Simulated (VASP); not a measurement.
# GaSb (Imm2) in VASP: single point with PBEsol

Aim: the single point of GaSb with PBEsol.

Program: VASP 6.6.1. These are calculated values, not measurements. Logs are shortened: lines on timing, memory, paths and dates and some standing lists are left out, and cuts for length are marked.

## (1) The cell of the first run

The structure is orthorhombic, space group Imm2 (No. 44). The conventional cell has a = 4.278 Å, b = 4.347 Å, c = 6.050 Å, α = 90.00°, β = 90.00°, γ = 90.00°. Within 3.5 Å of Ga (site symmetry mm2) lie 4 Sb at 2.63 to 2.64 Å. Within 3.5 Å of Sb (site symmetry mm2) lie 4 Ga at 2.63 to 2.64 Å.

## (2) Single point, PBEsol (strained cell)

Input file INCAR:

```
ALGO = Normal
EDIFF = 1E-6
ENCUT = 500
GGA = PS
GGA_COMPAT = False
ISIF = 2
ISMEAR = 0
LASPH = True
LCHARG = False
LREAL = False
LWAVE = False
NBANDS = 16
NELM = 120
PREC = Accurate
SIGMA = 0.1
```

Input file KPOINTS:

```
k-points
0
Gamma
  10 10 10
```

Input file POSCAR:

```
GaSb
1.0
    0.0244453635      3.0495590992      3.0251137357
    3.0495590992      0.0244453635      3.0251137357
    3.0740044627      3.0740044627      0.0000000000
Ga Sb
1 1
Direct
    0.0012324476      0.0012324476     -0.0012324476
    0.2487675524      0.2487675524      0.2512324476
```

Potentials or basis: VASP PAW PBE potentials, release 64 (Ga_d, Sb).

Started as:

```sh
cat potpaw_PBE.64/Ga_d/POTCAR potpaw_PBE.64/Sb/POTCAR > POTCAR
mpirun -np 1 vasp_std > vasp.out
```

OUTCAR:

```text
EDIFF = 1E-6
   ENCUT = 500
   GGA = PS
   ISIF = 2
   ISMEAR = 0
   LASPH = True
   LREAL = False
   NELM = 120
   PREC = Accurate

 ion  position               nearest neighbor table
   1  0.001  0.001  0.999-   2 2.63   2 2.63   2 2.64   2 2.64
   2  0.249  0.249  0.251-   1 2.63   1 2.63   1 2.64   1 2.64

  LATTYP: Found a body centered orthorhombic cell.
 ALAT       =     4.2781568727
 B/A-ratio  =     1.0161616161
 C/A-ratio  =     1.4142135624

  Lattice vectors:

 A1 = (   3.0495590992,   0.0244453635,  -3.0251137357)
 A2 = (  -3.0495590992,  -0.0244453635,  -3.0251137357)
 A3 = (   0.0244453635,   3.0495590992,   3.0251137357)

Analysis of symmetry for initial positions (statically):
=====================================================================
 Subroutine PRICEL returns:
 Original cell was already a primitive cell.

 Routine SETGRP: Setting up the symmetry group for a
 body centered orthorhombic supercell.

 Subroutine GETGRP returns: Found  4 space group operations
 (whereof  4 operations were pure point group operations)
 out of a pool of  8 trial point group operations.

The static configuration has the point symmetry C_2v.

Analysis of symmetry for dynamics (positions and initial velocities):
=====================================================================
 Subroutine PRICEL returns:
 Original cell was already a primitive cell.

 Routine SETGRP: Setting up the symmetry group for a
 body centered orthorhombic supercell.

 Subroutine GETGRP returns: Found  4 space group operations
 (whereof  4 operations were pure point group operations)
 out of a pool of  8 trial point group operations.

The dynamic configuration has the point symmetry C_2v.

 Subroutine INISYM returns: Found  4 space group operations
 (whereof  4 operations are pure point group operations),
 and found     1 'primitive' translations

----------------------------------------------------------------------------------------

                                     Primitive cell

  volume of cell :      56.2624

  direct lattice vectors                    reciprocal lattice vectors
     0.024445364  3.049559099  3.025113736    -0.165283042  0.165283042  0.165283042
     3.049559099  0.024445364  3.025113736     0.165283042 -0.165283042  0.165283042
     3.074004463  3.074004463  0.000000000     0.162654286  0.162654286 -0.165283042

  length of vectors
     4.295546693  4.295546693  4.347298802     0.286278626  0.286278626  0.283251332

  position of ions in fractional coordinates (direct lattice)
     0.001232448  0.001232448  0.998767552
     0.248767552  0.248767552  0.251232448

  ion indices of the primitive-cell ions
   primitive index   ion index
                 1           1
                 2           2

----------------------------------------------------------------------------------------

 KPOINTS: k-points

Automatic generation of k-mesh.
 Grid dimensions read from file:
 generate k-points for:   10   10   10

 Generating k-lattice:

  Cartesian coordinates                     Fractional coordinates (reciprocal lattice)
    -0.016528304  0.016528304  0.016528304     0.100000000 -0.000000000  0.000000000
     0.016528304 -0.016528304  0.016528304    -0.000000000  0.100000000  0.000000000
     0.016265429  0.016265429 -0.016528304    -0.000000000 -0.000000000  0.100000000

  Length of vectors
     0.028627863  0.028627863  0.028325133

  Shift w.r.t. Gamma in fractional coordinates (k-lattice)
     0.000000000  0.000000000  0.000000000

 Subroutine IBZKPT returns following result:
 ===========================================

 Found    171 irreducible k-points:

 Following reciprocal coordinates:
            Coordinates               Weight
  0.000000  0.000000  0.000000      1.000000
  0.100000 -0.000000  0.000000      4.000000
  0.200000 -0.000000  0.000000      4.000000
  0.300000  0.000000  0.000000      4.000000
  0.400000  0.000000  0.000000      4.000000
  0.500000 -0.000000  0.000000      2.000000
[... 16 lines left out ...]
  0.300000  0.300000  0.000000      2.000000
  0.400000  0.300000  0.000000      4.000000
 [... further k-points ...]
   k-points           NKPTS =    171   k-points in BZ     NKDIM =    171   number of bands    NBANDS=     16
   number of dos      NEDOS =    301   number of ions     NIONS =      2
   total plane-waves  NPLWV =  32768
   dimension x,y,z NGX =    32 NGY =   32 NGZ =   32
   dimension x,y,z NGXF=    64 NGYF=   64 NGZF=   64
   ions per type =               1   1
   NGX,Y,Z   is equivalent  to a cutoff of  12.38, 12.38, 12.24 a.u.
   NGXF,Y,Z  is equivalent  to a cutoff of  24.77, 24.77, 24.47 a.u.
 SYSTEM =  unknown system
   PREC   = accura    normal or accurate (medium, high low for compatibility)
   ISTART =      0    job   : 0-new  1-cont  2-samecut
   ICHARG =      2    charge: 1-file 2-atom 10-const
   ISPIN  =      1    spin polarized calculation?
   LNONCOLLINEAR =      F non collinear calculations
   LSORBIT =      F    spin-orbit coupling
   LASPH  =      T    aspherical Exc in radial PAW
   ENCUT  =  500.0 eV  36.75 Ry    6.06 a.u.   7.83  7.83  7.93*2*pi/ulx,y,z
   NELM   =    120;   NELMIN=  2; NELMDL= -5     # of ELM steps
   EDIFF  = 0.1E-05   stopping-criterion for ELM
   LREAL  =      F    real-space projection
   EDIFFG = 0.1E-04   stopping-criterion for IOM
   NSW    =      0    number of steps for IOM
   IBRION =     -1    ionic relax: 0-MD 1-quasi-New 2-CG
   NFREE  =      0    steps in history (QN), initial steepest desc. (CG)
   ISIF   =      2    stress and relaxation
   ISYM   =      2    0-nonsym 1-usesym 2-fastsym
   POTIM  = 0.5000    time-step for ionic-motion
   TEBEG  =    0.0;   TEEND  =   0.0 temperature during run
   PSTRESS=    0.0 pullay stress
   NELECT =      18.0000    total number of electrons
   NUPDOWN=      -1.0000    fix difference up-down
   EMIN   =  10.00;   EMAX   =-10.00  energy-range for DOS
   EFERMI =   0.00;   METHOD = LEGACY
   ISMEAR =     0;   SIGMA  =   0.10  broadening in eV -4-tet -1-fermi 0-gaus
   EFERMI_NEDOS =   21; number of points for ismear=-14 and -15
   IALGO  =     38    algorithm
   IMIX   =      4    mixing-type and parameters
     AMIX     =   0.40;   BMIX     =  1.00
     AMIX_MAG =   1.60;   BMIX_MAG =  1.00
  volume/ion in A,a.u.               =      28.13       189.84
  Fermi-wavevector in a.u.,A,eV,Ry     =   1.119678  2.115884 17.057327  1.253678
  Thomas-Fermi vector in A             =   2.256319
   LORBIT       =      0    0 simple, 1 ext, 2 COOP (PROOUT), +10 PAW based schemes
   GGA     = PS    functional components
   LHFCALC =     F    Hartree Fock is set to
   AEXX    =    0.0000 exact exchange contribution
   IVDW    =     0    specifies the selected vdW correction
   LEPSILON=     F    determine dielectric tensor
   LRPA    =     F    only Hartree local field effects (RPA)
 non-spin polarized calculation
 Gauss-broadening in eV      SIGMA  =   0.10
  energy-cutoff  :      500.00
  volume of cell :       56.26
 maximum number of plane-waves:      1444
   NGX = 15   NGY = 15   NGZ = 15

 number of electron      17.9999989 magnetization

 Free energy of the ion-electron system (eV)
  ---------------------------------------------------
  ext. energy  EPLUGINS =         0.00000000
  ---------------------------------------------------
  free energy    TOTEN  =        -8.14903159 eV

  energy without entropy =       -8.14890156  energy(sigma->0) =       -8.14896657

 E-fermi :   5.0089     XC(G=0):  -9.3428

 val. band max:        4.9601497630   @ k =   0.0000   0.0000   0.0000
 cond. band min:       5.0341388968   @ k =   0.0000   0.0000   0.0000
 fundamental gap:      0.0739891338
 Fermi energy:         5.0089207305

 k-point     1 :       0.0000    0.0000    0.0000
  band No.  band energies     occupation
      1     -10.1234      2.00000
      2     -10.1232      2.00000
      3     -10.1223      2.00000
      4     -10.0704      2.00000
      5     -10.0694      2.00000
      6      -6.7165      2.00000
[... 8 lines left out ...]
     15      13.4789      0.00000
     16      13.6094      0.00000

 k-point     2 :       0.1000   -0.0000    0.0000
  band No.  band energies     occupation
      1     -10.1261      2.00000
      2     -10.1221      2.00000
      3     -10.1212      2.00000
      4     -10.0705      2.00000
      5     -10.0696      2.00000
      6      -6.6097      2.00000
[... 8 lines left out ...]
     15      12.7661      0.00000
     16      12.9066      0.00000

 k-point     3 :       0.2000   -0.0000    0.0000
  band No.  band energies     occupation
      1     -10.1342      2.00000
      2     -10.1188      2.00000
      3     -10.1181      2.00000
      4     -10.0707      2.00000
      5     -10.0699      2.00000
      6      -6.2984      2.00000
[... 8 lines left out ...]
     15      12.3167      0.00000
     16      12.4681      0.00000

 k-point     4 :       0.3000    0.0000    0.0000
  band No.  band energies     occupation
      1     -10.1440      2.00000
      2     -10.1151      2.00000
      3     -10.1146      2.00000
      4     -10.0705      2.00000
      5     -10.0699      2.00000
      6      -5.8196      2.00000
[... 8 lines left out ...]
     15      12.6433      0.00000
     16      12.7985      0.00000

 k-point     5 :       0.4000    0.0000    0.0000
  band No.  band energies     occupation
      1     -10.1519      2.00000
      2     -10.1125      2.00000
      3     -10.1121      2.00000
      4     -10.0699      2.00000
      5     -10.0695      2.00000
      6      -5.2861      2.00000
[... 8 lines left out ...]
     15      13.6939      0.00000
     16      13.8486      0.00000

 k-point     6 :       0.5000   -0.0000    0.0000
  band No.  band energies     occupation
      1     -10.1548      2.00000
      2     -10.1116      2.00000
      3     -10.1113      2.00000
      4     -10.0696      2.00000
      5     -10.0692      2.00000
      6      -5.0100      2.00000
[... 8 lines left out ...]
     15      14.7822      0.00000
     16      14.9408      0.00000

 k-point     7 :       0.1000    0.1000    0.0000
  band No.  band energies     occupation
      1     -10.1277      2.00000
      2     -10.1209      2.00000
      3     -10.1208      2.00000
      4     -10.0713      2.00000
      5     -10.0690      2.00000
      6      -6.5746      2.00000
[... 8 lines left out ...]
     15      12.0927      0.00000
     16      13.6096      0.00000

 k-point     8 :       0.2000    0.1000    0.0000
  band No.  band energies     occupation
      1     -10.1346      2.00000
      2     -10.1181      2.00000
      3     -10.1176      2.00000
      4     -10.0723      2.00000
      5     -10.0687      2.00000
      6      -6.3311      2.00000
[... 8 lines left out ...]
     15      12.3561      0.00000
     16      13.2429      0.00000

 k-point     9 :       0.3000    0.1000    0.0000
  band No.  band energies     occupation
      1     -10.1434      2.00000
      2     -10.1149      2.00000
      3     -10.1138      2.00000
      4     -10.0727      2.00000
      5     -10.0686      2.00000
      6      -5.9042      2.00000
[... 8 lines left out ...]
     15      12.8146      0.00000
     16      13.3372      0.00000
[... 172 lines left out ...]
 k-point    19 :       0.5000    0.2000    0.0000
  band No.  band energies     occupation
      1     -10.1589      2.00000
      2     -10.1082      2.00000
      3     -10.1058      2.00000
      4     -10.0745      2.00000
      5     -10.0682      2.00000
      6      -4.8167      2.00000
[... 8 lines left out ...]
     15      14.8766      0.00000
     16      14.8767      0.00000

 k-point    20 :      -0.4000    0.2000    0.0000
  band No.  band energies     occupation
      1     -10.1586      2.00000
      2     -10.1085      2.00000
      3     -10.1067      2.00000
      4     -10.0724      2.00000
      5     -10.0697      2.00000
      6      -4.7310      2.00000
[... 8 lines left out ...]
     15      13.2855      0.00000
     16      14.4775      0.00000

 k-point    21 :      -0.3000    0.2000    0.0000
  band No.  band energies     occupation
      1     -10.1545      2.00000
      2     -10.1095      2.00000
      3     -10.1094      2.00000
      4     -10.0712      2.00000
      5     -10.0708      2.00000
      6      -5.1310      2.00000
[... 8 lines left out ...]
     15      13.4723      0.00000
     16      15.0700      0.00000

 k-point    22 :      -0.2000    0.2000    0.0000
  band No.  band energies     occupation
      1     -10.1478      2.00000
      2     -10.1135      2.00000
      3     -10.1113      2.00000
      4     -10.0717      2.00000
      5     -10.0699      2.00000
      6      -5.6482      2.00000
[... 8 lines left out ...]
     15      13.8219      0.00000
     16      14.3823      0.00000

 k-point    23 :       0.3000    0.3000    0.0000
  band No.  band energies     occupation
      1     -10.1564      2.00000
      2     -10.1063      2.00000
      3     -10.1058      2.00000
      4     -10.0786      2.00000
      5     -10.0664      2.00000
      6      -5.4952      2.00000
[... 8 lines left out ...]
     15      14.6576      0.00000
     16      14.9547      0.00000

 k-point    24 :       0.4000    0.3000    0.0000
  band No.  band energies     occupation
      1     -10.1621      2.00000
      2     -10.1037      2.00000
      3     -10.1024      2.00000
      4     -10.0798      2.00000
      5     -10.0661      2.00000
      6      -5.0505      2.00000
[... 8 lines left out ...]
     15      15.2605      0.00000
     16      15.4175      0.00000

 [... further k-points ...]

------------------------ aborting loop because EDIFF is reached ----------------------------------------

  FORCE on cell =-STRESS in cart. coord.  units (eV):
  Direction    XX          YY          ZZ          XY          YZ          ZX
  --------------------------------------------------------------------------------------
  -------------------------------------------------------------------------------------
  Total        0.2558739      0.2558739      0.3749186     -0.2230573      0.0000000      0.0000000
  in kB        7.2864936      7.2864936     10.6765188     -6.3519795      0.0000000      0.0000000
  external PRESSURE =       8.4165020 kB  Pullay stress =       0.0000000 kB

 VOLUME and BASIS-vectors are now :
 -----------------------------------------------------------------------------
  energy-cutoff  :      500.00
  volume of cell :       56.26
      direct lattice vectors                 reciprocal lattice vectors
     0.024445364  3.049559099  3.025113736    -0.165283042  0.165283042  0.165283042
     3.049559099  0.024445364  3.025113736     0.165283042 -0.165283042  0.165283042
     3.074004463  3.074004463  0.000000000     0.162654286  0.162654286 -0.165283042

 POSITION                                       TOTAL-FORCE (eV/Angst)
 -----------------------------------------------------------------------------------
      3.07400      3.07400      0.00746        -0.000000     -0.000000      0.000074
      1.53700      1.53700      1.50510         0.000000      0.000000     -0.000074
 -----------------------------------------------------------------------------------
    total drift:                                0.000001      0.000001      0.001284

  FREE ENERGIE OF THE ION-ELECTRON SYSTEM (eV)
  ---------------------------------------------------
  free  energy   TOTEN  =        -8.1490315904 eV

  energy  without entropy=       -8.1489015579  energy(sigma->0) =       -8.14896657
```

It took 1.8 min on 1 thread of Intel Xeon 8481C, shared host; peak memory 0.29 GiB.

What came out:

```
Free energy            : -8.1490 eV
Pressure               : 0.8 GPa
Band gap on the k mesh : 0.07 eV
```

Caveat: the cell differs from its parent crystal (strained cell); semilocal functionals underestimate gaps, and a narrow one can read as zero; the PAW data sets were made with another functional, which shifts forces and pressure a little; spin-orbit coupling is left out, which moves the levels of the heavy elements.
